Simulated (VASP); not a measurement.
# Rh (Fm-3m) in VASP: single point with r2SCAN+rVV10

Aim: the single point of Rh with r2SCAN+rVV10.

Everything below comes from runs of VASP 6.6.1. Logs are shortened: lines on timing, memory, paths and dates and some standing lists are left out, and cuts for length are marked.

## (1) The cell of the first run

It takes space group Fm-3m (No. 225, cubic). Conventional cell: a = 3.788 Å, b = 3.788 Å, c = 3.788 Å, α = 90.00°, β = 90.00°, γ = 90.00°. Rh (site symmetry m-3m) has 12 Rh at 2.68 Å within 3.5 Å.

## (2) Single point, r2SCAN+rVV10

Contents of POSCAR:

```
Rh
1.0
    0.0000000000      1.8938524068      1.8938524068
    1.8938524068      0.0000000000      1.8938524068
    1.8938524068      1.8938524068      0.0000000000
Rh
1
Direct
    0.0000000000      0.0000000000      0.0000000000
```

Contents of INCAR.step1:

```
SYSTEM = Rh
PREC     = Accurate       ! precision mode
ENCUT    = 550            ! plane-wave cutoff, eV
ISMEAR   = 0              ! smearing method
SIGMA    = 0.1            ! smearing width, eV
LREAL    = .False.        ! projectors in reciprocal space
LASPH    = .True.         ! aspherical terms in the spheres
NELM     = 120            ! most SCF steps
NBANDS   = 14             ! bands
GGA      = PE             ! functional
ALGO     = Normal         ! electronic algorithm
EDIFF    = 1E-5           ! SCF threshold, eV
LWAVE    = .True.         ! write WAVECAR
LCHARG   = .False.        ! write CHGCAR
GGA_COMPAT= .False.
```

Contents of INCAR.step2:

```
SYSTEM = Rh
PREC     = Accurate       ! precision mode
ENCUT    = 550            ! plane-wave cutoff, eV
EDIFF    = 1E-6           ! SCF threshold, eV
ISMEAR   = 0              ! smearing method
SIGMA    = 0.1            ! smearing width, eV
LREAL    = .False.        ! projectors in reciprocal space
LASPH    = .True.         ! aspherical terms in the spheres
NELM     = 120            ! most SCF steps
ALGO     = Normal         ! electronic algorithm
ISIF     = 2              ! what is computed and relaxed
LWAVE    = .False.        ! write WAVECAR
LCHARG   = .True.         ! write CHGCAR
METAGGA  = R2SCAN         ! meta-GGA
LMIXTAU  = .True.       
LUSE_VDW = .True.       
IVDW_NL  = 2            
BPARAM   = 11.95        
CPARAM   = 0.0093       
LELF     = .True.         ! ELF
LVHAR    = .True.       
NBANDS   = 14             ! bands
ISTART   = 1            
GGA_COMPAT= .False.
```

Contents of KPOINTS:

```
Automatic mesh
0
Gamma
  18 18 18
  0 0 0
```

Potentials or basis: VASP PAW PBE potentials, release 64 (Rh_pv).

Launch:

```sh
cat potpaw_PBE.64/Rh_pv/POTCAR > POTCAR
cp INCAR.step1 INCAR
mpirun -np 1 vasp_std > vasp.out
cp INCAR.step2 INCAR
mpirun -np 1 vasp_std > vasp.out
```

OUTCAR:

```text
SYSTEM = Rh
   PREC = Accurate
   ENCUT = 550
   EDIFF = 1E-6
   ISMEAR = 0
   LREAL = .False.
   LASPH = .True.
   NELM = 120
   ISIF = 2
   METAGGA = R2SCAN
   IVDW_NL = 2
   BPARAM = 11.95
   ISTART = 1

 ion  position               nearest neighbor table
   1  0.000  0.000  0.000-

  LATTYP: Found a face centered cubic cell.
 ALAT       =     3.7877048136

  Lattice vectors:

 A1 = (   0.0000000000,   1.8938524068,   1.8938524068)
 A2 = (   1.8938524068,   0.0000000000,   1.8938524068)
 A3 = (   1.8938524068,   1.8938524068,   0.0000000000)

Analysis of symmetry for initial positions (statically):
=====================================================================
 Subroutine PRICEL returns:
 Original cell was already a primitive cell.

 Routine SETGRP: Setting up the symmetry group for a
 face centered cubic supercell.

 Subroutine GETGRP returns: Found 48 space group operations
 (whereof 48 operations were pure point group operations)
 out of a pool of 48 trial point group operations.

The static configuration has the point symmetry O_h .

Analysis of symmetry for dynamics (positions and initial velocities):
=====================================================================
 Subroutine PRICEL returns:
 Original cell was already a primitive cell.

 Routine SETGRP: Setting up the symmetry group for a
 face centered cubic supercell.

 Subroutine GETGRP returns: Found 48 space group operations
 (whereof 48 operations were pure point group operations)
 out of a pool of 48 trial point group operations.

The dynamic configuration has the point symmetry O_h .

 Subroutine INISYM returns: Found 48 space group operations
 (whereof 48 operations are pure point group operations),
 and found     1 'primitive' translations

----------------------------------------------------------------------------------------

                                     Primitive cell

  volume of cell :      13.5853

  direct lattice vectors                    reciprocal lattice vectors
     0.000000000  1.893852407  1.893852407    -0.264012126  0.264012126  0.264012126
     1.893852407  0.000000000  1.893852407     0.264012126 -0.264012126  0.264012126
     1.893852407  1.893852407  0.000000000     0.264012126  0.264012126 -0.264012126

  length of vectors
     2.678311759  2.678311759  2.678311759     0.457282416  0.457282416  0.457282416

  position of ions in fractional coordinates (direct lattice)
     0.000000000  0.000000000  0.000000000

  ion indices of the primitive-cell ions
   primitive index   ion index
                 1           1

----------------------------------------------------------------------------------------

 KPOINTS: Automatic mesh

Automatic generation of k-mesh.
 Grid dimensions read from file:
 generate k-points for:   18   18   18

 Generating k-lattice:

  Cartesian coordinates                     Fractional coordinates (reciprocal lattice)
    -0.014667340  0.014667340  0.014667340     0.055555556  0.000000000  0.000000000
     0.014667340 -0.014667340  0.014667340     0.000000000  0.055555556  0.000000000
     0.014667340  0.014667340 -0.014667340     0.000000000  0.000000000  0.055555556

  Length of vectors
     0.025404579  0.025404579  0.025404579

  Shift w.r.t. Gamma in fractional coordinates (k-lattice)
     0.000000000  0.000000000  0.000000000

 Subroutine IBZKPT returns following result:
 ===========================================

 Found    195 irreducible k-points:

 Following reciprocal coordinates:
            Coordinates               Weight
  0.000000  0.000000  0.000000      1.000000
  0.055556  0.000000  0.000000      8.000000
  0.111111  0.000000  0.000000      8.000000
  0.166667  0.000000  0.000000      8.000000
  0.222222  0.000000  0.000000      8.000000
  0.277778  0.000000  0.000000      8.000000
[... 16 lines left out ...]
 -0.277778  0.055556  0.000000     24.000000
 -0.222222  0.055556  0.000000     24.000000
 [... further k-points ...]
   k-points           NKPTS =    195   k-points in BZ     NKDIM =    195   number of bands    NBANDS=     14
   number of dos      NEDOS =    301   number of ions     NIONS =      1
   total plane-waves  NPLWV =   8000
   dimension x,y,z NGX =    20 NGY =   20 NGZ =   20
   dimension x,y,z NGXF=    40 NGYF=   40 NGZF=   40
   ions per type =               1
   NGX,Y,Z   is equivalent  to a cutoff of  12.41, 12.41, 12.41 a.u.
   NGXF,Y,Z  is equivalent  to a cutoff of  24.83, 24.83, 24.83 a.u.
 SYSTEM =  Rh
   PREC   = accura    normal or accurate (medium, high low for compatibility)
   ISTART =      1    job   : 0-new  1-cont  2-samecut
   ICHARG =      0    charge: 1-file 2-atom 10-const
   ISPIN  =      1    spin polarized calculation?
   LNONCOLLINEAR =      F non collinear calculations
   LSORBIT =      F    spin-orbit coupling
   LASPH  =      T    aspherical Exc in radial PAW
   ENCUT  =  550.0 eV  40.42 Ry    6.36 a.u.   5.12  5.12  5.12*2*pi/ulx,y,z
   NELM   =    120;   NELMIN=  2; NELMDL=  0     # of ELM steps
   EDIFF  = 0.1E-05   stopping-criterion for ELM
   LREAL  =      F    real-space projection
   EDIFFG = 0.1E-04   stopping-criterion for IOM
   NSW    =      0    number of steps for IOM
   IBRION =     -1    ionic relax: 0-MD 1-quasi-New 2-CG
   NFREE  =      0    steps in history (QN), initial steepest desc. (CG)
   ISIF   =      2    stress and relaxation
   ISYM   =      2    0-nonsym 1-usesym 2-fastsym
   POTIM  = 0.5000    time-step for ionic-motion
   TEBEG  =    0.0;   TEEND  =   0.0 temperature during run
   PSTRESS=    0.0 pullay stress
   NELECT =      15.0000    total number of electrons
   NUPDOWN=      -1.0000    fix difference up-down
   EMIN   =  10.00;   EMAX   =-10.00  energy-range for DOS
   EFERMI =   0.00;   METHOD = LEGACY
   ISMEAR =     0;   SIGMA  =   0.10  broadening in eV -4-tet -1-fermi 0-gaus
   EFERMI_NEDOS =   21; number of points for ismear=-14 and -15
   IALGO  =     38    algorithm
   IMIX   =      4    mixing-type and parameters
     AMIX     =   0.40;   BMIX     =  1.00
     AMIX_MAG =   1.60;   BMIX_MAG =  1.00
  volume/ion in A,a.u.               =      13.59        91.68
  Fermi-wavevector in a.u.,A,eV,Ry     =   1.692060  3.197530 38.954397  2.863067
  Thomas-Fermi vector in A             =   2.773715
   LORBIT       =      0    0 simple, 1 ext, 2 COOP (PROOUT), +10 PAW based schemes
   METAGGA = R2SCAN    functional components
   LHFCALC =     F    Hartree Fock is set to
   AEXX    =    0.0000 exact exchange contribution
   IVDW_NL    =     2    kernel type
   BPARAM     =11.9500
   IVDW    =     0    specifies the selected vdW correction
   LEPSILON=     F    determine dielectric tensor
   LRPA    =     F    only Hartree local field effects (RPA)
 non-spin polarized calculation
 Gauss-broadening in eV      SIGMA  =   0.10
  energy-cutoff  :      550.00
  volume of cell :       13.59
 maximum number of plane-waves:       411
   NGX = 11   NGY = 11   NGZ = 11

 number of electron      15.0000007 magnetization

 Free energy of the ion-electron system (eV)
  ---------------------------------------------------
  ext. energy  EPLUGINS =         0.00000000
  ---------------------------------------------------
  free energy    TOTEN  =       -23.84288540 eV

  energy without entropy =      -23.83626462  energy(sigma->0) =      -23.83957501

 E-fermi :  11.9513     XC(G=0): -15.3293

 val. band max:       11.9501143240   @ k =   0.5000   0.2222   0.1111
 cond. band min:      11.9669821909   @ k =   0.5000   0.3889   0.0000
 fundamental gap:      0.0168678669
 Fermi energy:        11.9513497371

 k-point     1 :       0.0000    0.0000    0.0000
  band No.  band energies     occupation
      1     -35.8689      2.00000
      2     -35.8689      2.00000
      3     -35.8689      2.00000
      4       3.6424      2.00000
      5       8.7072      2.00000
      6       8.7072      2.00000
      7       8.7072      2.00000
      8      10.8527      2.00000
      9      10.8527      2.00000
     10      28.6291      0.00000
     11      29.2807      0.00000
     12      34.4492      0.00000
     13      34.4492      0.00000
     14      34.4492      0.00000

 k-point     2 :       0.0556    0.0000    0.0000
  band No.  band energies     occupation
      1     -35.8945      2.00000
      2     -35.8723      2.00000
      3     -35.8723      2.00000
      4       3.7744      2.00000
      5       8.6478      2.00000
      6       8.7591      2.00000
      7       8.7591      2.00000
      8      10.8236      2.00000
      9      10.8236      2.00000
     10      28.8208      0.00000
     11      29.2808      0.00000
     12      33.7283      0.00000
     13      34.6408      0.00000
     14      34.6408      0.00000

 k-point     3 :       0.1111    0.0000    0.0000
  band No.  band energies     occupation
      1     -35.9681      2.00000
      2     -35.8822      2.00000
      3     -35.8822      2.00000
      4       4.1526      2.00000
      5       8.4997      2.00000
      6       8.8940      2.00000
      7       8.8940      2.00000
      8      10.7618      2.00000
      9      10.7618      2.00000
     10      29.2810      0.00000
     11      29.3331      0.00000
     12      32.2206      0.00000
     13      35.1972      0.00000
     14      35.1972      0.00000

 k-point     4 :       0.1667    0.0000    0.0000
  band No.  band energies     occupation
      1     -36.0799      2.00000
      2     -35.8973      2.00000
      3     -35.8973      2.00000
      4       4.7098      2.00000
      5       8.3592      2.00000
      6       9.0421      2.00000
      7       9.0421      2.00000
      8      10.7475      2.00000
      9      10.7475      2.00000
     10      29.2806      0.00000
     11      29.9208      0.00000
     12      30.5733      0.00000
     13      36.0604      0.00000
     14      36.0604      0.00000

 k-point     5 :       0.2222    0.0000    0.0000
  band No.  band energies     occupation
      1     -36.2155      2.00000
      2     -35.9158      2.00000
      3     -35.9158      2.00000
      4       5.2859      2.00000
      5       8.4150      2.00000
      6       9.0967      2.00000
      7       9.0967      2.00000
      8      10.8950      2.00000
      9      10.8950      2.00000
     10      28.7483      0.00000
     11      29.2828      0.00000
[... 276 lines left out ...]
 k-point    22 :      -0.3333    0.0556    0.0000
  band No.  band energies     occupation
      1     -36.5246      2.00000
      2     -35.9861      2.00000
      3     -35.9533      2.00000
      4       5.7710      2.00000
      5       8.7712      2.00000
      6       8.8804      2.00000
      7       9.9886      2.00000
      8      11.5752      2.00000
      9      12.4690      0.00000
     10      24.5135      0.00000
     11      29.2808      0.00000
     12      29.3207      0.00000
     13      34.8761      0.00000
     14      36.9452      0.00000

 k-point    23 :      -0.2778    0.0556    0.0000
  band No.  band energies     occupation
      1     -36.4027      2.00000
      2     -35.9697      2.00000
      3     -35.9338      2.00000
      4       5.7884      2.00000
      5       8.8572      2.00000
      6       9.0391      2.00000
      7       9.0931      2.00000
      8      11.0743      2.00000
      9      11.8838      1.66087
     10      26.4188      0.00000
     11      29.2814      0.00000
     12      30.0106      0.00000
     13      35.7658      0.00000
     14      38.3008      0.00000

 k-point    24 :      -0.2222    0.0556    0.0000
  band No.  band energies     occupation
      1     -36.2657      2.00000
      2     -35.9495      2.00000
      3     -35.9137      2.00000
      4       5.5500      2.00000
      5       8.3617      2.00000
      6       9.1061      2.00000
      7       9.1601      2.00000
      8      10.6691      2.00000
      9      11.3943      2.00000
     10      28.2428      0.00000
     11      29.2820      0.00000
     12      30.4587      0.00000
     13      36.0201      0.00000
     14      37.9628      0.00000

 [... further k-points ...]

------------------------ aborting loop because EDIFF is reached ----------------------------------------

  FORCE on cell =-STRESS in cart. coord.  units (eV):
  Direction    XX          YY          ZZ          XY          YZ          ZX
  --------------------------------------------------------------------------------------
  -------------------------------------------------------------------------------------
  Total        0.1283606      0.1283606      0.1283606      0.0000000     -0.0000000      0.0000000
  in kB       15.1381874     15.1381874     15.1381874      0.0000000     -0.0000000      0.0000000
  external PRESSURE =      15.1381874 kB  Pullay stress =       0.0000000 kB

 VOLUME and BASIS-vectors are now :
 -----------------------------------------------------------------------------
  energy-cutoff  :      550.00
  volume of cell :       13.59
      direct lattice vectors                 reciprocal lattice vectors
     0.000000000  1.893852407  1.893852407    -0.264012126  0.264012126  0.264012126
     1.893852407  0.000000000  1.893852407     0.264012126 -0.264012126  0.264012126
     1.893852407  1.893852407  0.000000000     0.264012126  0.264012126 -0.264012126

 POSITION                                       TOTAL-FORCE (eV/Angst)
 -----------------------------------------------------------------------------------
      0.00000      0.00000      0.00000         0.000000      0.000000      0.000000
 -----------------------------------------------------------------------------------
    total drift:                                0.000000     -0.000000      0.000000

  FREE ENERGIE OF THE ION-ELECTRON SYSTEM (eV)
  ---------------------------------------------------
  free  energy   TOTEN  =       -23.8428854042 eV

  energy  without entropy=      -23.8362646211  energy(sigma->0) =      -23.83957501
```

Run time: 97 s. Hardware: 1 thread of Intel Xeon 8481C, shared host; peak memory 0.2 GiB.

Results:

```
Free energy            : -23.8429 eV
Pressure               : 1.5 GPa
Band gap on the k mesh : zero (an odd number of electrons rules out a gap without spin polarisation)
```

Levels at points of the mesh, in eV from the Fermi level:
```tsv
k point	band 5	band 6	band 7	band 8	band 9	band 10
(0.00, 0.00, 0.00)	-3.24	-3.24	-3.24	-1.10	-1.10	16.68
(0.50, 0.00, 0.00)	-3.36	-3.36	0.59	0.59	0.85	9.20
(0.50, 0.50, 0.00)	-6.30	0.52	1.06	1.06	3.47	13.01
```

Caveat: an empty level that is flat over the whole mesh can mark a ghost state of the potentials, or a narrow d or f band; the PAW data sets were made with another functional, which shifts forces and pressure a little.
